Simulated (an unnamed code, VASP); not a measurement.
Ag in VASP and in the unnamed code

The input INCAR:

```
SYSTEM = Ag
PREC     = Accurate       ! precision mode
ENCUT    = 520            ! plane-wave cutoff, eV
EDIFF    = 1E-6           ! SCF threshold, eV
ISMEAR   = -1             ! smearing method
SIGMA    = 0.05           ! smearing width, eV
LREAL    = .False.        ! projectors in reciprocal space
LASPH    = .True.         ! aspherical terms in the spheres
NELM     = 80             ! most SCF steps
ALGO     = Normal         ! electronic algorithm
ISIF     = 2              ! what is computed and relaxed
LWAVE    = .False.        ! write WAVECAR
LCHARG   = .False.        ! write CHGCAR
GGA      = PE             ! functional
NBANDS   = 18             ! bands
```

The input KPOINTS:

```
Automatic mesh
0
Gamma
  14 14 8
  0 0 0
```

Contents of POSCAR:

```
Ag
1.0
    2.8730994975      0.0000000000      0.0000000000
   -1.4365497487      2.4881771524      0.0000000000
    0.0000000000      0.0000000000      4.9816000000
Ag
2
Direct
    0.3333333333      0.6666666667      0.2500000000
    0.6666666667      0.3333333333      0.7500000000
```

Input for the unnamed code:

```yaml
crystal:
  lattice:
    - [2.8730994975, 0.0, 0.0]
    - [-1.4365497487, 2.4881771524, 0.0]
    - [0.0, 0.0, 4.9816]
  atoms:
    - { symbol: Ag, position: [0.3333333333, 0.6666666667, 0.25] }
    - { symbol: Ag, position: [0.6666666667, 0.3333333333, 0.75] }
kpoints:
  mp_grid: { grid: [14, 14, 8] }
scf:
  occupations: { method: fermi_dirac, width: 0.05 }
hamiltonian:
  xc: pbe
  pseudopotentials: { kind: all_electron, lapw: { basis_error: 0.00025 } }
output:
  forces: true
  stress: true
  eigenvalues: true
```

Change from the starting cell: z stretched by +4 % at fixed volume.

Alike in both runs: task single point; functional PBE; k mesh 14 × 14 × 8; occupations fermi-dirac, width 0.05 eV; no spin polarisation.

|  | VASP | unnamed code |
| --- | --- | --- |
| version | VASP 6.6.1 | unnamed code |
| potentials or method | VASP PAW PBE potentials, release 64 (Ag), cutoff 520 eV | all-electron LAPW, scalar-relativistic |

```tsv
	VASP	unnamed code	unnamed code less VASP
pressure (GPa)	0.8	0.9	+0.11
traceless stress, the component that is largest in VASP (GPa)	-3.27	-3.28	-0.011
```

The unnamed code ran all-electron here, and VASP with PAW potentials.

How long it took:

|  | VASP | unnamed code |
| --- | --- | --- |
| wall time | not given | 20 s |
| run on | 1 core | 1 thread |
| processor | Intel Xeon 6975P-C (Granite Rapids) | Intel Xeon 6975P-C (Granite Rapids) |
| launch command | `mpirun -np 1 vasp_std > vasp.out` | `dft run input.yaml --threads 1 --pin off --max-ram 2048MiB --backend cpu --events-out ev --progress --plain --runs-dir out` |

Each run was timed once on a shared host, so it is rough. A run may also have computed things that aren't shown. The unnamed code was a development build.
